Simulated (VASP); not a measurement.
# Fe3N2 (P-3m1) in VASP: notebook

The runs below take Fe3N2 through single point, relaxation of cell and atoms, with PBE.

Everything below comes from runs of VASP 6.6.1. Logs are shortened: lines on timing, memory, paths and dates and some standing lists are left out, and cuts for length are marked.

### 1 The cell of the first run

The structure is trigonal, space group P-3m1 (No. 164). The conventional cell has a = 2.942 Å, b = 2.942 Å, c = 6.239 Å, α = 90.00°, β = 90.00°, γ = 120.00°. Fe (site symmetry -3m) has 6 N at 2.21 Å and 12 Fe at 2.67 to 2.94 Å within 3.0 Å. Within 2.4 Å of Fe (site symmetry 3m) lie 3 N at 1.82 Å. Within 2.4 Å of N (site symmetry 3m) lie 6 Fe at 1.82 to 2.21 Å.

### 2 Single point, PBE, collinear spin, ferrimagnetic start

Input file INCAR:

```
PREC = Accurate
ENCUT = 1330
EDIFF = 1E-6
ISMEAR = 0
SIGMA = 0.1
LREAL = False
LASPH = True
NELM = 200
ALGO = Normal
ISIF = 2
LWAVE = False
LCHARG = False
ISPIN = 2
MAGMOM = 2.9 -0.8 -0.8 0 0
LORBIT = 11
LMAXMIX = 4
GGA = PE
NBANDS = 41
GGA_COMPAT = False
```

Input file KPOINTS:

```
Automatic mesh
0
Gamma
  6 6 4
```

Input file POSCAR:

```
Fe3N2
1.0
    2.9421186381      0.0000000000      0.0000000000
   -1.4710593190      2.5479494815      0.0000000000
    0.0000000000      0.0000000000      6.2386964492
Fe N
3 2
Direct
    0.0000000000      0.0000000000      0.0000000000
    0.3333333333      0.6666666667      0.6695868393
    0.6666666667      0.3333333333      0.3304131607
    0.3333333333      0.6666666667      0.2254592540
    0.6666666667      0.3333333333      0.7745407460
```

Potentials or basis: VASP PAW PBE potentials, release 64 (Fe_sv, N_h).

On the command line:

```bash
cat potpaw_PBE.64/Fe_sv/POTCAR potpaw_PBE.64/N_h/POTCAR > POTCAR
mpirun -np 1 vasp_std > vasp.out
```

OUTCAR:

```text
PREC = Accurate
   ENCUT = 1330
   EDIFF = 1E-6
   ISMEAR = 0
   LREAL = False
   LASPH = True
   NELM = 200
   ISIF = 2
   ISPIN = 2
   LORBIT = 11
   GGA = PE

 ion  position               nearest neighbor table
   1  0.000  0.000  0.000-
   2  0.333  0.667  0.670-   5 1.82   5 1.82   5 1.82
   3  0.667  0.333  0.330-   4 1.82   4 1.82   4 1.82
   4  0.333  0.667  0.225-   3 1.82   3 1.82   3 1.82
   5  0.667  0.333  0.775-   2 1.82   2 1.82   2 1.82

  LATTYP: Found a hexagonal cell.
 ALAT       =     2.9421186381
 C/A-ratio  =     2.1204775254

  Lattice vectors:

 A1 = (   2.9421186381,   0.0000000000,   0.0000000000)
 A2 = (  -1.4710593190,   2.5479494815,   0.0000000000)
 A3 = (   0.0000000000,   0.0000000000,   6.2386964492)

Analysis of symmetry for initial positions (statically):
=====================================================================
 Subroutine PRICEL returns:
 Original cell was already a primitive cell.

 Routine SETGRP: Setting up the symmetry group for a
 hexagonal supercell.

 Subroutine GETGRP returns: Found 12 space group operations
 (whereof 12 operations were pure point group operations)
 out of a pool of 24 trial point group operations.

The static configuration has the point symmetry D_3d.

Analysis of symmetry for dynamics (positions and initial velocities):
=====================================================================
 Subroutine PRICEL returns:
 Original cell was already a primitive cell.

 Routine SETGRP: Setting up the symmetry group for a
 hexagonal supercell.

 Subroutine GETGRP returns: Found 12 space group operations
 (whereof 12 operations were pure point group operations)
 out of a pool of 24 trial point group operations.

The dynamic configuration has the point symmetry D_3d.

Analysis of structural, dynamic, and magnetic symmetry:
=====================================================================
 Subroutine PRICEL returns:
 Original cell was already a primitive cell.

 Routine SETGRP: Setting up the symmetry group for a
 hexagonal supercell.

 Subroutine GETGRP returns: Found 12 space group operations
 (whereof 12 operations were pure point group operations)
 out of a pool of 24 trial point group operations.

[... 130 lines left out ...]
   GGA     = PE    functional components
   LHFCALC =     F    Hartree Fock is set to
   AEXX    =    0.0000 exact exchange contribution
   IVDW    =     0    specifies the selected vdW correction
   LEPSILON=     F    determine dielectric tensor
   LRPA    =     F    only Hartree local field effects (RPA)
 spin polarized calculation
 Gauss-broadening in eV      SIGMA  =   0.10
  energy-cutoff  :     1330.00
  volume of cell :       46.77
 maximum number of plane-waves:      5191
 NGX is ok and might be reduce to    36

 number of electron      57.9999995 magnetization       3.0740508

 Free energy of the ion-electron system (eV)
  ---------------------------------------------------
  ext. energy  EPLUGINS =         0.00000000
  ---------------------------------------------------
  free energy    TOTEN  =       -41.05455078 eV

  energy without entropy =      -41.03590732  energy(sigma->0) =      -41.04522905

 E-fermi :  12.1567     XC(G=0): -13.4131

 val. band max:       12.1359449594   @ k =   0.0000   0.3333   0.2500
 cond. band min:      12.1579886464   @ k =   0.5000  -0.0000   0.5000
 fundamental gap:      0.0220436871
 Fermi energy:        12.1567255415

 spin component 1

 k-point     1 :       0.0000    0.0000    0.0000
  band No.  band energies     occupation
      1     -77.0760      1.00000
      2     -75.2624      1.00000
      3     -75.2480      1.00000
      4     -43.2686      1.00000
      5     -43.0660      1.00000
      6     -43.0660      1.00000
[... 1045 lines left out ...]
     40      21.7960      0.00000
     41      21.7960      0.00000
 Fermi energy:        12.1567255415

 spin component 2

 k-point     1 :       0.0000    0.0000    0.0000
  band No.  band energies     occupation
      1     -75.1684      1.00000
      2     -75.1537      1.00000
      3     -73.7879      1.00000
      4     -41.3383      1.00000
      5     -41.3383      1.00000
      6     -41.3194      1.00000
[... 1045 lines left out ...]
     40      22.0385      0.00000
     41      22.0385      0.00000

------------------------ aborting loop because EDIFF is reached ----------------------------------------

  FORCE on cell =-STRESS in cart. coord.  units (eV):
  Direction    XX          YY          ZZ          XY          YZ          ZX
  --------------------------------------------------------------------------------------
  -------------------------------------------------------------------------------------
  Total       -0.2187342     -0.2187342     -0.1857484     -0.0000000     -0.0000000      0.0000000
  in kB       -7.4934607     -7.4934607     -6.3634236     -0.0000000     -0.0000000      0.0000000
  external PRESSURE =      -7.1167817 kB  Pullay stress =       0.0000000 kB

 VOLUME and BASIS-vectors are now :
 -----------------------------------------------------------------------------
  energy-cutoff  :     1330.00
  volume of cell :       46.77
      direct lattice vectors                 reciprocal lattice vectors
     2.942118638  0.000000000  0.000000000     0.339891120  0.196236230  0.000000000
    -1.471059319  2.547949481  0.000000000     0.000000000  0.392472460  0.000000000
     0.000000000  0.000000000  6.238696449     0.000000000  0.000000000  0.160289895

 POSITION                                       TOTAL-FORCE (eV/Angst)
 -----------------------------------------------------------------------------------
      0.00000      0.00000      0.00000         0.000000      0.000000     -0.000000
     -0.00000      1.69863      4.17735         0.000000      0.000000      0.011068
      1.47106      0.84932      2.06135        -0.000000     -0.000000     -0.011068
     -0.00000      1.69863      1.40657         0.000000     -0.000000      0.006883
      1.47106      0.84932      4.83212         0.000000      0.000000     -0.006883
 -----------------------------------------------------------------------------------
    total drift:                                0.000000      0.000000      0.000000

  FREE ENERGIE OF THE ION-ELECTRON SYSTEM (eV)
  ---------------------------------------------------
  free  energy   TOTEN  =       -41.0545507820 eV

  energy  without entropy=      -41.0359073194  energy(sigma->0) =      -41.04522905

 total charge

# of ion       s       p       d       tot
------------------------------------------
    1        2.102   6.009   5.615  13.726
    2        2.166   6.050   5.663  13.879
    3        2.166   6.050   5.663  13.879
    4        0.735   1.460   0.000   2.195
    5        0.735   1.460   0.000   2.195
--------------------------------------------------
tot          7.904  21.029  16.941  45.874

 magnetization (x)

# of ion       s       p       d       tot
------------------------------------------
    1        0.007   0.007   2.740   2.754
    2        0.003  -0.001   0.079   0.081
    3        0.003  -0.001   0.079   0.081
    4        0.011   0.020   0.000   0.031
    5        0.011   0.020   0.000   0.031
--------------------------------------------------
tot          0.035   0.046   2.899   2.980
```

Run time: 4.3 min. Hardware: 1 thread of Intel Xeon 6975P-C (Granite Rapids), shared host; peak memory 0.55 GiB.

Results:

```yaml
Free_energy: -41.0546 eV
Pressure: -0.7 GPa
Largest_force: 0.011 eV/Å
Net_moment: 3.07 μB per cell
Site_moments: Fe +2.75, +0.08 (each value once); N +0.03 μB
Valence_electrons_inside_the_program's_atomic_spheres: Fe 13.73, 13.88 (each value once); N 2.19
```

Forces in eV/Å, atoms in the order of the input:
```
Fe   0.000  0.000  0.000
Fe   0.000  0.000  0.011
Fe   0.000  0.000 -0.011
N    0.000  0.000  0.007
N    0.000  0.000 -0.007
```

Caveat: the k points lie up to 0.41 Å⁻¹ apart. With open d or f shells a metallic result of PBE can be an artefact of self-interaction; +U or a hybrid may open a gap.

### 3 Relaxation of cell and atoms, PBE, collinear spin, ferrimagnetic start

This run uses another cell than the first one, of 9.14 Å³/atom.

Input file INCAR:

```
SYSTEM = Fe3N2
PREC = Accurate
ENCUT = 600
EDIFF = 1E-6
ISMEAR = 0
SIGMA = 0.1
LREAL = .False.
LASPH = .True.
NELM = 150
ALGO = Normal
ISIF = 3
LWAVE = .False.
LCHARG = .False.
ISPIN = 2
MAGMOM = 2.9 -0.8 -0.8 0 0
LORBIT = 11
LMAXMIX = 4
GGA = PE
IBRION = 2
NSW = 90
EDIFFG = -0.04
```

Input file KPOINTS:

```
regular mesh
0
Gamma
  6 6 4
  0 0 0
```

Input file POSCAR:

```
Fe3N2
1.0
    3.2374945787      0.0000000000      0.0000000000
   -1.6187472893      2.8037525497      0.0000000000
    0.0000000000      0.0000000000      5.0370156770
Fe N
3 2
Direct
    0.0000000000      0.0000000000      0.0000000000
    0.3333333333      0.6666666667      0.6450000000
    0.6666666667      0.3333333333      0.3550000000
    0.3333333333      0.6666666667      0.2450000000
    0.6666666667      0.3333333333      0.7550000000
```

Potentials or basis: VASP PAW PBE potentials, release 64 (Fe, N).

On the command line:

```bash
cat potpaw_PBE.64/Fe/POTCAR potpaw_PBE.64/N/POTCAR > POTCAR
mpirun -np 1 vasp_std > vasp.out
```

Run time: 10 min. Hardware: 1 thread of Intel Xeon 6975P-C (Granite Rapids), shared host; peak memory 0.23 GiB.

It converged, with:

| Property | Result |
| --- | --- |
| Free energy | -40.3633 eV |
| Relaxed volume | 8.83 Å³/atom |
| Relaxed cell | a = 2.938 Å, b = 2.938 Å, c = 5.906 Å, α = 90.00°, β = 90.00°, γ = 120.00° |
| Space group after relaxing (to 0.1 Å) | P-3m1 (No. 164) |
| Energy gained by relaxing | 118.7 meV/atom |
| Ionic steps | 22 |
| Pressure after relaxing | -0.5 GPa |
| Largest force after relaxing | 0.022 eV/Å |
| Band gap on the k mesh | zero (filled and empty bands overlap) |
| Net moment | 0.00 μB per cell |
| Valence electrons inside the program's atomic spheres | Fe 7.40, 7.65 (each value once); N 3.68 |

Forces on the atoms (eV/Å):
```
Fe   0.000  0.000  0.000
Fe   0.000  0.000  0.022
Fe   0.000  0.000 -0.022
N    0.000  0.000 -0.001
N    0.000  0.000  0.001
```

Stress tensor (GPa, compression positive):
```
-0.63  0.00  0.00
 0.00 -0.63  0.00
 0.00  0.00 -0.12
```

The path:
```csv
step,energy change (eV),largest force (eV/Å),pressure (GPa),volume (Å³)
1,0.0000,1.6672,-14.88,45.72
2,-0.1189,0.8289,26.44,40.32
3,-0.2811,1.0796,5.93,42.46
4,-0.3793,0.4568,3.11,43.07
5,-0.3797,0.4030,3.11,43.03
6,-0.4150,0.2084,-3.95,44.08
7,-0.4154,0.1881,-4.78,44.20
8,-0.4442,0.2196,-3.04,43.99
9,-0.4750,0.3682,0.89,43.53
10,-0.4780,0.4356,2.70,43.33
11,-0.5052,0.3768,1.32,43.59
12,-0.5704,0.2471,-1.68,44.32
13,-0.4469,0.5527,-4.53,45.47
14,-0.5871,0.0701,-2.61,44.56
15,-0.5881,0.0361,-2.84,44.63
16,-0.5778,0.3672,3.20,43.91
17,-0.5915,0.1161,-0.92,44.39
18,-0.5934,0.0688,0.03,44.17
19,-0.5935,0.0543,0.23,44.10
20,-0.5935,0.0493,0.37,44.08
21,-0.5935,0.0515,0.30,44.09
22,-0.5936,0.0218,-0.46,44.15
```

Final structure:
```xyz
5
Lattice="2.9383 0.0000 0.0000 -1.4691 2.5446 0.0000 0.0000 0.0000 5.9056" Properties=species:S:1:pos:R:3 pbc="T T T"
Fe    0.0000    0.0000    0.0000
Fe    0.0000    1.6964    3.9603
Fe    1.4691    0.8482    1.9453
N     0.0000    1.6964    1.2098
N     1.4691    0.8482    4.6958
```

Levels at points of the mesh, in eV from the Fermi level:
Spin up:
```csv
k point,band 14,band 15,band 16,band 17,band 18,band 19,band 20,band 21
"(0.00, 0.00, 0.00)",-1.06,-0.81,-0.81,-0.53,-0.53,0.81,1.70,2.09
"(0.50, 0.00, 0.00)",-0.76,-0.58,-0.24,-0.13,0.18,0.30,0.35,0.51
"(0.00, 0.00, 0.50)",-1.60,-1.28,-1.28,0.10,0.10,1.11,2.35,2.45
"(0.50, 0.00, 0.50)",-0.64,-0.59,-0.58,-0.30,-0.23,0.10,0.89,1.53
```
Spin down:
| k point | band 14 | band 15 | band 16 | band 17 | band 18 | band 19 | band 20 | band 21 |
| --- | --- | --- | --- | --- | --- | --- | --- | --- |
| (0.00, 0.00, 0.00) | -1.06 | -0.81 | -0.81 | -0.53 | -0.53 | 0.81 | 1.70 | 2.09 |
| (0.50, 0.00, 0.00) | -0.76 | -0.58 | -0.24 | -0.13 | 0.18 | 0.30 | 0.35 | 0.51 |
| (0.00, 0.00, 0.50) | -1.60 | -1.28 | -1.28 | 0.10 | 0.10 | 1.11 | 2.35 | 2.45 |
| (0.50, 0.00, 0.50) | -0.64 | -0.59 | -0.58 | -0.30 | -0.23 | 0.10 | 0.89 | 1.53 |

Caveat: the k points lie up to 0.41 Å⁻¹ apart in the final cell, too coarse for converged energies and pressures of a metal; the moments typed at the start vanished in this run; a cell axis changed by over 15 % at a fixed basis, so the end point is rough. With open d or f shells a metallic result of PBE can be an artefact of self-interaction; +U or a hybrid may open a gap.

The gap in the log of VASP goes by the Fermi energy; the results here count the filled bands.